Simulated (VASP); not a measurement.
Set up this calculation in VASP 6.6.1, as the native input.

- Task: single point
- Functional: PBEsol
- Dispersion: D3(BJ)
- Potentials or basis: VASP PAW PBE potentials, release 64 (Se, W_sv, S)
- Cutoff: 400 eV
- k mesh: 12 × 12 × 1
- Occupations: gaussian, width 0.04 eV
- Spin: no spin polarisation
- Dipole correction: yes
- Further INCAR settings: ALGO = Normal; EDIFF = 1e-06; NBANDS = 20; NELMDL = -8

The structure of WSeS (v_f.b) lies in POSCAR:

```
WSeS
1.0
    3.1489956712      0.0000000000      0.0000000000
   -1.5744978356      2.7271102477      0.0000000000
    0.0000000000      0.0000000000     24.5200000000
Se W S
1 1 1
Direct
    0.0000000000      0.0000000000      0.5559075135
    0.3333333333      0.6666666667      0.6260996949
    0.0000000000      0.0000000000      0.6894199172
```

The input as run:

INCAR

```
SYSTEM = WSeS
  PREC = Accurate
  ENCUT = 400
  EDIFF = 1E-6
  ISMEAR = 0
  SIGMA = 0.04
  LREAL = .FALSE.
  LASPH = .TRUE.
  NELM = 120
  ALGO = Normal
  ISIF = 2
  LWAVE = .FALSE.
  LCHARG = .TRUE.
  LDIPOL = .TRUE.
  IDIPOL = 3
  DIPOL = 0.5 0.5 0.624
  GGA = PS
  IVDW = 12
  LELF = .TRUE.
  LVHAR = .TRUE.
  LVACPOTAV = .TRUE.
  NBANDS = 20
  GGA_COMPAT = .FALSE.
  NELMDL = -8
```

KPOINTS

```
Automatic mesh
0
G
  12 12 1
  0 0 0
```

Potentials or basis: VASP PAW PBE potentials, release 64 (Se, W_sv, S).

Run with:

```sh
$ cat potpaw_PBE.64/Se/POTCAR potpaw_PBE.64/W_sv/POTCAR potpaw_PBE.64/S/POTCAR > POTCAR
$ mpirun -np 1 vasp_std > vasp.out
```

Results of the run:

```
Largest force              : 0.146 eV/Å
Band gap on the k mesh     : 1.75 eV, indirect (least direct gap 2.09 eV)
Dispersion energy per atom : -0.278 eV
```

Caveat: the PAW data sets were made with another functional, which shifts forces and pressure a little; spin-orbit coupling is left out, which moves the levels of the heavy elements.

It took 47 s on 1 thread of Intel(R) Xeon(R) 6975P-C (Granite Rapids), on a shared host, peak memory 0.32 GiB.
